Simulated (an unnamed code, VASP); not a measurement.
## TiH3Br: VASP beside the unnamed code

File INCAR:

```
PREC = Accurate
ENCUT = 600
EDIFF = 1E-7
ISMEAR = 0
SIGMA = 0.02
LREAL = F
LASPH = T
NELM = 60
ALGO = Normal
ISIF = 3
LWAVE = F
LCHARG = F
GGA = PE
IBRION = 2
NSW = 100
EDIFFG = -0.01
```

KPOINTS

```
regular mesh
0
Gamma
  8 8 6
```

The input POSCAR:

```
TiH3Br
1.0
    3.3287957040      0.0000000000      0.0000000000
    0.0000000000      3.3287957040      0.0000000000
    0.0000000000      0.0000000000      5.5650062472
Ti H Br
1 3 1
Direct
    0.5000000000      0.5000000000      0.7169083253
    0.0000000000      0.5000000000      0.5441993292
    0.5000000000      0.0000000000      0.5441993292
    0.5000000000      0.5000000000      0.0173905492
    0.0000000000      0.0000000000      0.9499024870
```

Input for the unnamed code:

```yaml
crystal:
  lattice:
    - [3.328795704, 0.0, 0.0]
    - [0.0, 3.328795704, 0.0]
    - [0.0, 0.0, 5.5650062472]
  atoms:
    - { symbol: Ti, position: [0.5, 0.5, 0.7169083253] }
    - { symbol: H, position: [0.0, 0.5, 0.5441993292] }
    - { symbol: H, position: [0.5, 0.0, 0.5441993292] }
    - { symbol: H, position: [0.5, 0.5, 0.0173905492] }
    - { symbol: Br, position: [0.0, 0.0, 0.949902487] }
basis:
  ecutwfc: 420
kpoints:
  mp_grid: { grid: [8, 8, 6] }
hamiltonian:
  xc: pbe
scf:
  occupations: { method: gaussian, width: 0.02 }
output:
  forces: true
  stress: true
  eigenvalues: true
  write_density: true
  write_potential: true
  elf: true
  volumetric_format: npy
relax:
  adjacent_minimum: "off"
  f_tol: 0.01
  max_steps: 80
  cell: { stress_tol: 0.05 }
```

Change from the starting cell: species swapped into the PrBPt3 type (P4mm, No. 99).

Alike in both runs: task relaxation of cell and atoms; functional PBE; k mesh 8 × 8 × 6; occupations gaussian, width 0.02 eV; no spin polarisation.

```csv
,VASP,unnamed code
version,VASP 6.6.1,unnamed code
potentials or method,"VASP PAW PBE potentials, release 64 (Ti_sv, H, Br)","scalar-relativistic, plane waves, PAW"
plane-wave cutoff (eV),600,420
valence electrons in the cell,22,22
```

|  | VASP | unnamed code | unnamed code less VASP |
| --- | --- | --- | --- |
| gap on the k mesh at the Fermi level, each at its own relaxed structure (eV) | 1.59 | 1.62 | +0.030 |
| relaxed volume (Å³/atom) | 12.36 | 12.76 | +0.396 |
| relaxed length of the cell vector where the two differ most in proportion (Å) | 5.570 | 5.749 | +0.1793 |

Run times:

- unnamed code: 61 s of wall time on 1 thread of an Intel Xeon Platinum 8488C (Sapphire Rapids), started by `dft run input.yaml --threads 1 --pin off --max-ram 2560MiB --backend cpu --events-out ev --progress --plain --runs-dir out`.

Each time is that of a single run on a shared host, so it is rough. The unnamed code's time covers its whole relaxation, of 11 steps. The unnamed code was a development build. These times show the scale of the cost.
